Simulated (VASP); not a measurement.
# Al (Fm-3m) in VASP: relaxation of cell and atoms with PBE

Aim: the relaxation of cell and atoms of Al with PBE.

All numbers are computed with VASP 6.6.1; they aren't measurements. Logs are shortened: lines on timing, memory, paths and dates and some standing lists are left out, and cuts for length are marked.

## Step 1: The cell of the first run

Symmetry: Fm-3m, No. 225, cubic system. Conventional cell: a = 4.050 Å, b = 4.050 Å, c = 4.050 Å, α = 90.00°, β = 90.00°, γ = 90.00°. Within 3.8 Å of Al (site symmetry m-3m) lie 12 Al at 2.86 Å.

## Step 2: Relaxation of cell and atoms, PBE

The input, INCAR:

```
PREC = Accurate ; ENCUT = 500
EDIFF = 1E-7 ; ISMEAR = 0
SIGMA = 0.3 ; LREAL = False
LASPH = True ; NELM = 120
ALGO = Normal ; ISIF = 3
LWAVE = False ; LCHARG = False
GGA = PE ; IBRION = 2
NSW = 100 ; EDIFFG = -0.002
GGA_COMPAT = False ; NELMIN = 4
```

The input, KPOINTS:

```
regular mesh
0
Gamma
  18 18 18
```

The input, POSCAR:

```
Al
1.0
    0.0000000000      2.0248050000      2.0248050000
    2.0248050000      0.0000000000      2.0248050000
    2.0248050000      2.0248050000      0.0000000000
Al
1
Direct
    0.0000000000      0.0000000000      0.0000000000
```

Potentials or basis: VASP PAW PBE potentials, release 64 (Al).

Started as:

```
cat potpaw_PBE.64/Al/POTCAR > POTCAR
mpirun -np 1 vasp_std > vasp.out
```

OUTCAR:

```text
PREC = Accurate
   ENCUT = 500
   EDIFF = 1E-7
   ISMEAR = 0
   LREAL = False
   LASPH = True
   NELM = 120
   ISIF = 3
   GGA = PE
   IBRION = 2
   NSW = 100
   EDIFFG = -0.002
   NELMIN = 4

 ion  position               nearest neighbor table
   1  0.000  0.000  0.000-

  LATTYP: Found a face centered cubic cell.
 ALAT       =     4.0496100000

  Lattice vectors:

 A1 = (   0.0000000000,   2.0248050000,   2.0248050000)
 A2 = (   2.0248050000,   0.0000000000,   2.0248050000)
 A3 = (   2.0248050000,   2.0248050000,   0.0000000000)

Analysis of symmetry for initial positions (statically):
=====================================================================
 Subroutine PRICEL returns:
 Original cell was already a primitive cell.

 Routine SETGRP: Setting up the symmetry group for a
 face centered cubic supercell.

 Subroutine GETGRP returns: Found 48 space group operations
 (whereof 48 operations were pure point group operations)
 out of a pool of 48 trial point group operations.

The static configuration has the point symmetry O_h .

Analysis of symmetry for dynamics (positions and initial velocities):
=====================================================================
 Subroutine PRICEL returns:
 Original cell was already a primitive cell.

 Routine SETGRP: Setting up the symmetry group for a
 face centered cubic supercell.

 Subroutine GETGRP returns: Found 48 space group operations
 (whereof 48 operations were pure point group operations)
 out of a pool of 48 trial point group operations.

The dynamic configuration has the point symmetry O_h .

 Subroutine INISYM returns: Found 48 space group operations
 (whereof 48 operations are pure point group operations),
 and found     1 'primitive' translations

----------------------------------------------------------------------------------------

                                     Primitive cell

  volume of cell :      16.6027

  direct lattice vectors                    reciprocal lattice vectors
     0.000000000  2.024805000  2.024805000    -0.246937359  0.246937359  0.246937359
     2.024805000  0.000000000  2.024805000     0.246937359 -0.246937359  0.246937359
     2.024805000  2.024805000  0.000000000     0.246937359  0.246937359 -0.246937359

  length of vectors
     2.863506692  2.863506692  2.863506692     0.427708053  0.427708053  0.427708053

  position of ions in fractional coordinates (direct lattice)
     0.000000000  0.000000000  0.000000000

  ion indices of the primitive-cell ions
   primitive index   ion index
                 1           1

----------------------------------------------------------------------------------------

 KPOINTS: regular mesh

Automatic generation of k-mesh.
 Grid dimensions read from file:
 generate k-points for:   18   18   18

 Generating k-lattice:

  Cartesian coordinates                     Fractional coordinates (reciprocal lattice)
    -0.013718742  0.013718742  0.013718742     0.055555556  0.000000000  0.000000000
     0.013718742 -0.013718742  0.013718742     0.000000000  0.055555556  0.000000000
     0.013718742  0.013718742 -0.013718742     0.000000000  0.000000000  0.055555556

  Length of vectors
     0.023761558  0.023761558  0.023761558

  Shift w.r.t. Gamma in fractional coordinates (k-lattice)
     0.000000000  0.000000000  0.000000000

 Subroutine IBZKPT returns following result:
 ===========================================

 Found    195 irreducible k-points:

 Following reciprocal coordinates:
            Coordinates               Weight
  0.000000  0.000000  0.000000      1.000000
  0.055556  0.000000  0.000000      8.000000
  0.111111  0.000000  0.000000      8.000000
  0.166667  0.000000  0.000000      8.000000
  0.222222  0.000000  0.000000      8.000000
  0.277778  0.000000  0.000000      8.000000
[... 16 lines left out ...]
 -0.277778  0.055556  0.000000     24.000000
 -0.222222  0.055556  0.000000     24.000000
 [... further k-points ...]
   k-points           NKPTS =    195   k-points in BZ     NKDIM =    195   number of bands    NBANDS=      5
   number of dos      NEDOS =    301   number of ions     NIONS =      1
   total plane-waves  NPLWV =  13824
   dimension x,y,z NGX =    24 NGY =   24 NGZ =   24
   dimension x,y,z NGXF=    48 NGYF=   48 NGZF=   48
   ions per type =               1
   NGX,Y,Z   is equivalent  to a cutoff of  13.93, 13.93, 13.93 a.u.
   NGXF,Y,Z  is equivalent  to a cutoff of  27.87, 27.87, 27.87 a.u.
 SYSTEM =  unknown system
   PREC   = accura    normal or accurate (medium, high low for compatibility)
   ISTART =      0    job   : 0-new  1-cont  2-samecut
   ICHARG =      2    charge: 1-file 2-atom 10-const
   ISPIN  =      1    spin polarized calculation?
   LNONCOLLINEAR =      F non collinear calculations
   LSORBIT =      F    spin-orbit coupling
   LASPH  =      T    aspherical Exc in radial PAW
   ENCUT  =  500.0 eV  36.75 Ry    6.06 a.u.   5.22  5.22  5.22*2*pi/ulx,y,z
   NELM   =    120;   NELMIN=  4; NELMDL= -5     # of ELM steps
   EDIFF  = 0.1E-06   stopping-criterion for ELM
   LREAL  =      F    real-space projection
   EDIFFG = -.2E-02   stopping-criterion for IOM
   NSW    =    100    number of steps for IOM
   IBRION =      2    ionic relax: 0-MD 1-quasi-New 2-CG
   NFREE  =      1    steps in history (QN), initial steepest desc. (CG)
   ISIF   =      3    stress and relaxation
   ISYM   =      2    0-nonsym 1-usesym 2-fastsym
   POTIM  = 0.5000    time-step for ionic-motion
   TEBEG  =    0.0;   TEEND  =   0.0 temperature during run
   PSTRESS=    0.0 pullay stress
   NELECT =       3.0000    total number of electrons
   NUPDOWN=      -1.0000    fix difference up-down
   EMIN   =  10.00;   EMAX   =-10.00  energy-range for DOS
   EFERMI =   0.00;   METHOD = LEGACY
   ISMEAR =     0;   SIGMA  =   0.30  broadening in eV -4-tet -1-fermi 0-gaus
   EFERMI_NEDOS =   21; number of points for ismear=-14 and -15
   IALGO  =     38    algorithm
   IMIX   =      4    mixing-type and parameters
     AMIX     =   0.40;   BMIX     =  1.00
     AMIX_MAG =   1.60;   BMIX_MAG =  1.00
  volume/ion in A,a.u.               =      16.60       112.04
  Fermi-wavevector in a.u.,A,eV,Ry     =   0.925526  1.748991 11.654733  0.856599
  Thomas-Fermi vector in A             =   2.051390
   LORBIT       =      0    0 simple, 1 ext, 2 COOP (PROOUT), +10 PAW based schemes
   GGA     = PE    functional components
   LHFCALC =     F    Hartree Fock is set to
   AEXX    =    0.0000 exact exchange contribution
   IVDW    =     0    specifies the selected vdW correction
   LEPSILON=     F    determine dielectric tensor
   LRPA    =     F    only Hartree local field effects (RPA)
 conjugate gradient relaxation of ions
 non-spin polarized calculation
 Gauss-broadening in eV      SIGMA  =   0.30
  energy-cutoff  :      500.00
  volume of cell :       16.60
 maximum number of plane-waves:       444
 NGX is ok and might be reduce to    24

--------------------------------------- Ionic step        1  -------------------------------------------

 number of electron       3.0000000 magnetization

 Free energy of the ion-electron system (eV)
  ---------------------------------------------------
  ext. energy  EPLUGINS =         0.00000000
  ---------------------------------------------------
  free energy    TOTEN  =        -3.75358692 eV

  energy without entropy =       -3.73391447  energy(sigma->0) =       -3.74375069

------------------------ aborting loop because EDIFF is reached ----------------------------------------

  FORCE on cell =-STRESS in cart. coord.  units (eV):
  Direction    XX          YY          ZZ          XY          YZ          ZX
  --------------------------------------------------------------------------------------
  -------------------------------------------------------------------------------------
  Total       -0.0529504     -0.0529504     -0.0529504     -0.0000000      0.0000000      0.0000000
  in kB       -5.1097521     -5.1097521     -5.1097521     -0.0000000      0.0000000      0.0000000
  external PRESSURE =      -5.1097521 kB  Pullay stress =       0.0000000 kB

 VOLUME and BASIS-vectors are now :
 -----------------------------------------------------------------------------
  energy-cutoff  :      500.00
  volume of cell :       16.60
      direct lattice vectors                 reciprocal lattice vectors
     0.000000000  2.024805000  2.024805000    -0.246937359  0.246937359  0.246937359
     2.024805000  0.000000000  2.024805000     0.246937359 -0.246937359  0.246937359
     2.024805000  2.024805000  0.000000000     0.246937359  0.246937359 -0.246937359
[... 36 lines left out ...]
 POSITION                                       TOTAL-FORCE (eV/Angst)
 -----------------------------------------------------------------------------------
      2.01963      2.01963      4.03927         0.000000      0.000000      0.000000
 -----------------------------------------------------------------------------------
    total drift:                                0.000000      0.000000      0.000000

  FREE ENERGIE OF THE ION-ELECTRON SYSTEM (eV)
  ---------------------------------------------------
  free  energy   TOTEN  =        -3.7537624115 eV

  energy  without entropy=       -3.7342038830  energy(sigma->0) =       -3.74398315

--------------------------------------- Ionic step        3  -------------------------------------------

 number of electron       3.0000000 magnetization

 Free energy of the ion-electron system (eV)
  ---------------------------------------------------
  ext. energy  EPLUGINS =         0.00000000
  ---------------------------------------------------
  free energy    TOTEN  =        -3.75376610 eV

  energy without entropy =       -3.73419310  energy(sigma->0) =       -3.74397960

 E-fermi :   7.9941     XC(G=0): -10.1984

 val. band max:        7.9899499028   @ k =  -0.2778   0.2778   0.0556
 cond. band min:       7.9970643572   @ k =  -0.2778   0.5000   0.2222
 fundamental gap:      0.0071144544
 Fermi energy:         7.9940795150

 k-point     1 :       0.0000    0.0000    0.0000
  band No.  band energies     occupation
      1      -3.1325      2.00000
      2      20.6274      0.00000
      3      20.6274      0.00000
      4      20.6274      0.00000
      5      22.1229      0.00000

 k-point     2 :       0.0556    0.0000    0.0000
  band No.  band energies     occupation
      1      -3.0486      2.00000
      2      19.1099      0.00000
      3      20.3158      0.00000
      4      20.3158      0.00000
      5      22.5654      0.00000

 k-point     3 :       0.1111    0.0000    0.0000
  band No.  band energies     occupation
      1      -2.7970      2.00000
      2      16.8868      0.00000
      3      19.8043      0.00000
      4      19.8043      0.00000
      5      22.7600      0.00000
[... 153 lines left out ...]
 k-point    23 :      -0.2778    0.0556    0.0000
  band No.  band energies     occupation
      1      -0.6907      2.00000
      2       9.8384      0.00000
      3      17.1312      0.00000
      4      20.0032      0.00000
      5      20.9029      0.00000

 k-point    24 :      -0.2222    0.0556    0.0000
  band No.  band energies     occupation
      1      -1.4908      2.00000
      2      11.8473      0.00000
      3      17.2932      0.00000
      4      20.1456      0.00000
      5      21.8916      0.00000

 [... further k-points ...]

------------------------ aborting loop because EDIFF is reached ----------------------------------------

  FORCE on cell =-STRESS in cart. coord.  units (eV):
  Direction    XX          YY          ZZ          XY          YZ          ZX
  --------------------------------------------------------------------------------------
  -------------------------------------------------------------------------------------
  Total        0.0001818      0.0001818      0.0001818     -0.0000000     -0.0000000      0.0000000
  in kB        0.0176666      0.0176666      0.0176666     -0.0000000     -0.0000000      0.0000000
  external PRESSURE =       0.0176666 kB  Pullay stress =       0.0000000 kB

 VOLUME and BASIS-vectors are now :
 -----------------------------------------------------------------------------
  energy-cutoff  :      500.00
  volume of cell :       16.49
      direct lattice vectors                 reciprocal lattice vectors
     0.000000000  2.020285277  2.020285277    -0.247489800  0.247489800  0.247489800
     2.020285277  0.000000000  2.020285277     0.247489800 -0.247489800  0.247489800
     2.020285277  2.020285277 -0.000000000     0.247489800  0.247489800 -0.247489800

 POSITION                                       TOTAL-FORCE (eV/Angst)
 -----------------------------------------------------------------------------------
      0.00000      0.00000     -0.00000         0.000000      0.000000      0.000000
 -----------------------------------------------------------------------------------
    total drift:                               -0.000000     -0.000000      0.000000

  FREE ENERGIE OF THE ION-ELECTRON SYSTEM (eV)
  ---------------------------------------------------
  free  energy   TOTEN  =        -3.7537660967 eV

  energy  without entropy=       -3.7341930992  energy(sigma->0) =       -3.74397960

 reached required accuracy - stopping structural energy minimisation
```

Wall time 17 s (1 thread of Intel Xeon 8481C, shared host); peak memory 0.14 GiB.

What came out:

```yaml
Free_energy: -3.7538 eV
Relaxed_volume: 16.49 Å³/atom
Relaxed_cell: a = 2.857 Å, b = 2.857 Å, c = 2.857 Å, α = 60.00°, β = 60.00°, γ = 60.00°
Space_group_after_relaxing_to_0.1_Å: Fm-3m (No. 225)
Energy_gained_by_relaxing: 0.2 meV/atom
Ionic_steps: 3
Pressure_after_relaxing: 0.0 GPa
Band_gap_on_the_k_mesh: zero (an odd number of electrons rules out a gap without spin polarisation)
```

The path:
```csv
step,energy change (eV),largest force (eV/Å),pressure (GPa),volume (Å³)
1,0.0000,0.0000,-0.51,16.60
2,-0.0002,0.0000,0.08,16.48
3,-0.0002,0.0000,0.00,16.49
```

Final structure:
```yaml
crystal:
  lattice:
    - [0.00000, 2.02029, 2.02029]
    - [2.02029, 0.00000, 2.02029]
    - [2.02029, 2.02029, 0.00000]
  atoms:
    - { symbol: Al, position: [0.00000, 0.00000, 0.00000] }
```

Caveat: so wide a smearing shifts energies and pressures.
